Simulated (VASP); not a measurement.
# BN (P6_3mc) in VASP: single point with r2SCAN+rVV10

Aim: the single point of BN with r2SCAN+rVV10.

All numbers are computed with VASP 6.6.1; they aren't measurements. Logs are shortened: lines on timing, memory, paths and dates and some standing lists are left out, and cuts for length are marked.

### Step 1. The cell of the first run

It takes space group P6_3mc (No. 186, hexagonal). Conventional cell: a = 2.542 Å, b = 2.542 Å, c = 4.205 Å, α = 90.00°, β = 90.00°, γ = 120.00°. Within 2.1 Å of B (site symmetry 3m) lie 4 N at 1.56 to 1.57 Å. Within 2.1 Å of N (site symmetry 3m) lie 4 B at 1.56 to 1.57 Å.

### Step 2. Single point, r2SCAN+rVV10

The input, POSCAR:

```
BN
1.0
    2.5417718767      0.0000000000      0.0000000000
   -1.2708859383      2.2012390158      0.0000000000
    0.0000000000      0.0000000000      4.2046401028
B N
2 2
Direct
    0.6666666667      0.3333333333      0.0002269688
    0.3333333333      0.6666666667      0.5002269688
    0.6666666667      0.3333333333      0.3747730312
    0.3333333333      0.6666666667      0.8747730312
```

The input, INCAR.step1:

```
PREC = Accurate ; ENCUT = 1460
ISMEAR = 0 ; SIGMA = 0.01
LREAL = False ; LASPH = True
NELM = 120 ; NBANDS = 16
GGA = PE ; ALGO = Normal
EDIFF = 1E-5 ; LWAVE = True
LCHARG = False ; GGA_COMPAT = False
```

The input, INCAR.step2:

```
PREC = Accurate ; ENCUT = 1460
EDIFF = 1E-6 ; ISMEAR = 0
SIGMA = 0.01 ; LREAL = False
LASPH = True ; NELM = 120
ALGO = Normal ; ISIF = 2
LWAVE = False ; LCHARG = False
METAGGA = R2SCAN ; LMIXTAU = True
LUSE_VDW = True ; IVDW_NL = 2
BPARAM = 11.95 ; CPARAM = 0.0093
NBANDS = 16 ; ISTART = 1
GGA_COMPAT = False
```

The input, KPOINTS:

```
regular mesh
0
Gamma
  12 12 6
```

Potentials or basis: VASP PAW PBE potentials, release 64 (B_h, N_h).

The run is started by

```
$ cat potpaw_PBE.64/B_h/POTCAR potpaw_PBE.64/N_h/POTCAR > POTCAR
$ cp INCAR.step1 INCAR
$ mpirun -np 1 vasp_std > vasp.out
$ cp INCAR.step2 INCAR
$ mpirun -np 1 vasp_std > vasp.out
```

OUTCAR:

```text
PREC = Accurate
   ENCUT = 1460
   EDIFF = 1E-6
   ISMEAR = 0
   LREAL = False
   LASPH = True
   NELM = 120
   ISIF = 2
   METAGGA = R2SCAN
   IVDW_NL = 2
   BPARAM = 11.95
   ISTART = 1

 ion  position               nearest neighbor table
   1  0.667  0.333  0.000-
   2  0.333  0.667  0.500-
   3  0.667  0.333  0.375-
   4  0.333  0.667  0.875-

  LATTYP: Found a hexagonal cell.
 ALAT       =     2.5417718767
 C/A-ratio  =     1.6542161558

  Lattice vectors:

 A1 = (   2.5417718767,   0.0000000000,   0.0000000000)
 A2 = (  -1.2708859383,   2.2012390158,   0.0000000000)
 A3 = (   0.0000000000,   0.0000000000,   4.2046401028)

Analysis of symmetry for initial positions (statically):
=====================================================================
 Subroutine PRICEL returns:
 Original cell was already a primitive cell.

 Routine SETGRP: Setting up the symmetry group for a
 hexagonal supercell.

 Subroutine GETGRP returns: Found 12 space group operations
 (whereof  6 operations were pure point group operations)
 out of a pool of 24 trial point group operations.

The static configuration has the point symmetry C_3v.
 The point group associated with its full space group is C_6v.

Analysis of symmetry for dynamics (positions and initial velocities):
=====================================================================
 Subroutine PRICEL returns:
 Original cell was already a primitive cell.

 Routine SETGRP: Setting up the symmetry group for a
 hexagonal supercell.

 Subroutine GETGRP returns: Found 12 space group operations
 (whereof  6 operations were pure point group operations)
 out of a pool of 24 trial point group operations.

The dynamic configuration has the point symmetry C_3v.
 The point group associated with its full space group is C_6v.

 Subroutine INISYM returns: Found 12 space group operations
 (whereof  6 operations are pure point group operations),
 and found     1 'primitive' translations

----------------------------------------------------------------------------------------

                                     Primitive cell

  volume of cell :      23.5252

  direct lattice vectors                    reciprocal lattice vectors
     2.541771877  0.000000000  0.000000000     0.393426337  0.227144802  0.000000000
    -1.270885938  2.201239016  0.000000000     0.000000000  0.454289604  0.000000000
     0.000000000  0.000000000  4.204640103     0.000000000  0.000000000  0.237832484

  length of vectors
     2.541771877  2.541771877  4.204640103     0.454289604  0.454289604  0.237832484

  position of ions in fractional coordinates (direct lattice)
     0.666666667  0.333333333  0.000226969
     0.333333333  0.666666667  0.500226969
     0.666666667  0.333333333  0.374773031
     0.333333333  0.666666667  0.874773031

  ion indices of the primitive-cell ions
   primitive index   ion index
                 1           1
                 2           2
                 3           3
                 4           4

----------------------------------------------------------------------------------------

 KPOINTS: regular mesh

Automatic generation of k-mesh.
 Grid dimensions read from file:
 generate k-points for:   12   12    6

 Generating k-lattice:

  Cartesian coordinates                     Fractional coordinates (reciprocal lattice)
     0.032785528  0.018928733  0.000000000     0.083333333  0.000000000  0.000000000
     0.000000000  0.037857467  0.000000000     0.000000000  0.083333333  0.000000000
     0.000000000  0.000000000  0.039638747     0.000000000  0.000000000  0.166666667

  Length of vectors
     0.037857467  0.037857467  0.039638747

  Shift w.r.t. Gamma in fractional coordinates (k-lattice)
     0.000000000  0.000000000  0.000000000

 Subroutine IBZKPT returns following result:
 ===========================================

 Found     76 irreducible k-points:

 Following reciprocal coordinates:
            Coordinates               Weight
  0.000000  0.000000  0.000000      1.000000
  0.083333  0.000000  0.000000      6.000000
  0.166667  0.000000  0.000000      6.000000
  0.250000 -0.000000  0.000000      6.000000
  0.333333  0.000000  0.000000      6.000000
  0.416667 -0.000000  0.000000      6.000000
[... 16 lines left out ...]
  0.250000 -0.000000  0.166667     12.000000
  0.333333  0.000000  0.166667     12.000000
 [... further k-points ...]
   k-points           NKPTS =     76   k-points in BZ     NKDIM =     76   number of bands    NBANDS=     16
   number of dos      NEDOS =    301   number of ions     NIONS =      4
   total plane-waves  NPLWV =  55296
   dimension x,y,z NGX =    32 NGY =   32 NGZ =   54
   dimension x,y,z NGXF=    64 NGYF=   64 NGZF=  108
   ions per type =               2   2
   NGX,Y,Z   is equivalent  to a cutoff of  20.93, 20.93, 21.35 a.u.
   NGXF,Y,Z  is equivalent  to a cutoff of  41.86, 41.86, 42.70 a.u.
 SYSTEM =  unknown system
   PREC   = accura    normal or accurate (medium, high low for compatibility)
   ISTART =      1    job   : 0-new  1-cont  2-samecut
   ICHARG =      0    charge: 1-file 2-atom 10-const
   ISPIN  =      1    spin polarized calculation?
   LNONCOLLINEAR =      F non collinear calculations
   LSORBIT =      F    spin-orbit coupling
   LASPH  =      T    aspherical Exc in radial PAW
   ENCUT  = 1460.0 eV 107.31 Ry   10.36 a.u.   7.92  7.92 13.10*2*pi/ulx,y,z
   NELM   =    120;   NELMIN=  2; NELMDL=  0     # of ELM steps
   EDIFF  = 0.1E-05   stopping-criterion for ELM
   LREAL  =      F    real-space projection
   EDIFFG = 0.1E-04   stopping-criterion for IOM
   NSW    =      0    number of steps for IOM
   IBRION =     -1    ionic relax: 0-MD 1-quasi-New 2-CG
   NFREE  =      0    steps in history (QN), initial steepest desc. (CG)
   ISIF   =      2    stress and relaxation
   ISYM   =      2    0-nonsym 1-usesym 2-fastsym
   POTIM  = 0.5000    time-step for ionic-motion
   TEBEG  =    0.0;   TEEND  =   0.0 temperature during run
   PSTRESS=    0.0 pullay stress
   NELECT =      16.0000    total number of electrons
   NUPDOWN=      -1.0000    fix difference up-down
   EMIN   =  10.00;   EMAX   =-10.00  energy-range for DOS
   EFERMI =   0.00;   METHOD = LEGACY
   ISMEAR =     0;   SIGMA  =   0.01  broadening in eV -4-tet -1-fermi 0-gaus
   EFERMI_NEDOS =   21; number of points for ismear=-14 and -15
   IALGO  =     38    algorithm
   IMIX   =      4    mixing-type and parameters
     AMIX     =   0.40;   BMIX     =  1.00
     AMIX_MAG =   1.60;   BMIX_MAG =  1.00
  volume/ion in A,a.u.               =       5.88        39.69
  Fermi-wavevector in a.u.,A,eV,Ry     =   1.439695  2.720630 28.201107  2.072723
  Thomas-Fermi vector in A             =   2.558522
   LORBIT       =      0    0 simple, 1 ext, 2 COOP (PROOUT), +10 PAW based schemes
   METAGGA = R2SCAN    functional components
   LHFCALC =     F    Hartree Fock is set to
   AEXX    =    0.0000 exact exchange contribution
   IVDW_NL    =     2    kernel type
   BPARAM     =11.9500
   IVDW    =     0    specifies the selected vdW correction
   LEPSILON=     F    determine dielectric tensor
   LRPA    =     F    only Hartree local field effects (RPA)
 non-spin polarized calculation
 Gauss-broadening in eV      SIGMA  =   0.01
  energy-cutoff  :     1460.00
  volume of cell :       23.53
 maximum number of plane-waves:      3008
 NGX is ok and might be reduce to    32

 number of electron      16.0000000 magnetization

 Free energy of the ion-electron system (eV)
  ---------------------------------------------------
  ext. energy  EPLUGINS =         0.00000000
  ---------------------------------------------------
  free energy    TOTEN  =       -38.07177096 eV

  energy without entropy =      -38.07177096  energy(sigma->0) =      -38.07177096

 E-fermi :   9.2197     XC(G=0): -13.8045

 val. band max:        9.1489042269   @ k =   0.0000   0.0000   0.0000
 cond. band min:      14.8248264662   @ k =   0.3333   0.3333   0.0000
 fundamental gap:      5.6759222393
 Fermi energy:         9.2197470745

 k-point     1 :       0.0000    0.0000    0.0000
  band No.  band energies     occupation
      1     -12.3799      2.00000
      2      -8.1218      2.00000
      3      -2.2188      2.00000
      4       6.9360      2.00000
      5       6.9360      2.00000
      6       8.8726      2.00000
[... 8 lines left out ...]
     15      21.9499      0.00000
     16      26.5941      0.00000

 k-point     2 :       0.0833    0.0000    0.0000
  band No.  band energies     occupation
      1     -12.2228      2.00000
      2      -8.0016      2.00000
      3      -2.0626      2.00000
      4       6.2091      2.00000
      5       6.6411      2.00000
      6       8.5425      2.00000
[... 8 lines left out ...]
     15      22.4241      0.00000
     16      26.3162      0.00000

 k-point     3 :       0.1667    0.0000    0.0000
  band No.  band energies     occupation
      1     -11.7565      2.00000
      2      -7.6583      2.00000
      3      -1.6001      2.00000
      4       4.4641      2.00000
      5       5.9483      2.00000
      6       7.0514      2.00000
[... 8 lines left out ...]
     15      23.6620      0.00000
     16      25.5028      0.00000

 k-point     4 :       0.2500   -0.0000    0.0000
  band No.  band energies     occupation
      1     -11.0003      2.00000
      2      -7.1582      2.00000
      3      -0.8537      2.00000
      4       2.4029      2.00000
      5       5.1718      2.00000
      6       5.1886      2.00000
[... 8 lines left out ...]
     15      25.2724      0.00000
     16      25.6794      0.00000
[... 324 lines left out ...]
 k-point    22 :       0.1667    0.0000    0.1667
  band No.  band energies     occupation
      1     -11.5870      2.00000
      2      -8.1850      2.00000
      3      -0.7965      2.00000
      4       4.6167      2.00000
      5       6.0860      2.00000
      6       6.5894      2.00000
[... 8 lines left out ...]
     15      23.3221      0.00000
     16      25.5417      0.00000

 k-point    23 :       0.2500   -0.0000    0.1667
  band No.  band energies     occupation
      1     -10.8362      2.00000
      2      -7.6255      2.00000
      3      -0.2044      2.00000
      4       2.6359      2.00000
      5       4.7363      2.00000
      6       5.3172      2.00000
[... 8 lines left out ...]
     15      24.9079      0.00000
     16      25.7833      0.00000

 k-point    24 :       0.3333    0.0000    0.1667
  band No.  band energies     occupation
      1      -9.8471      2.00000
      2      -7.0293      2.00000
      3      -0.0597      2.00000
      4       1.4611      2.00000
      5       2.8708      2.00000
      6       4.6680      2.00000
[... 8 lines left out ...]
     15      26.4209      0.00000
     16      26.6740      0.00000

 [... further k-points ...]

------------------------ aborting loop because EDIFF is reached ----------------------------------------

  FORCE on cell =-STRESS in cart. coord.  units (eV):
  Direction    XX          YY          ZZ          XY          YZ          ZX
  --------------------------------------------------------------------------------------
  -------------------------------------------------------------------------------------
  Total       -0.0748454     -0.0748454     -0.0705864     -0.0000000      0.0000000     -0.0000000
  in kB       -5.0973319     -5.0973319     -4.8072745     -0.0000000      0.0000000     -0.0000000
  external PRESSURE =      -5.0006461 kB  Pullay stress =       0.0000000 kB

 VOLUME and BASIS-vectors are now :
 -----------------------------------------------------------------------------
  energy-cutoff  :     1460.00
  volume of cell :       23.53
      direct lattice vectors                 reciprocal lattice vectors
     2.541771877  0.000000000  0.000000000     0.393426337  0.227144802  0.000000000
    -1.270885938  2.201239016  0.000000000     0.000000000  0.454289604  0.000000000
     0.000000000  0.000000000  4.204640103     0.000000000  0.000000000  0.237832484

 POSITION                                       TOTAL-FORCE (eV/Angst)
 -----------------------------------------------------------------------------------
      1.27089      0.73375      0.00095        -0.000000     -0.000000      0.001814
     -0.00000      1.46749      2.10327         0.000000     -0.000000      0.001814
      1.27089      0.73375      1.57579         0.000000     -0.000000     -0.001814
     -0.00000      1.46749      3.67811        -0.000000      0.000000     -0.001814
 -----------------------------------------------------------------------------------
    total drift:                               -0.000000     -0.000000      0.007394

  FREE ENERGIE OF THE ION-ELECTRON SYSTEM (eV)
  ---------------------------------------------------
  free  energy   TOTEN  =       -38.0717709608 eV

  energy  without entropy=      -38.0717709608  energy(sigma->0) =      -38.07177096
```

Wall time 6.2 min (1 thread of Intel Xeon Platinum 8259CL at 2.50GHz (Skylake/Cascade Lake), shared host); peak memory 0.51 GiB.

What came out:

```
Free energy            : -38.0718 eV
Pressure               : -0.5 GPa
Band gap on the k mesh : 5.68 eV (least direct gap 8.99 eV)
```

Caveat: the PAW data sets were made with another functional, which shifts forces and pressure a little. r2SCAN opens gaps a little over a GGA but as a rule still falls short of measured ones.
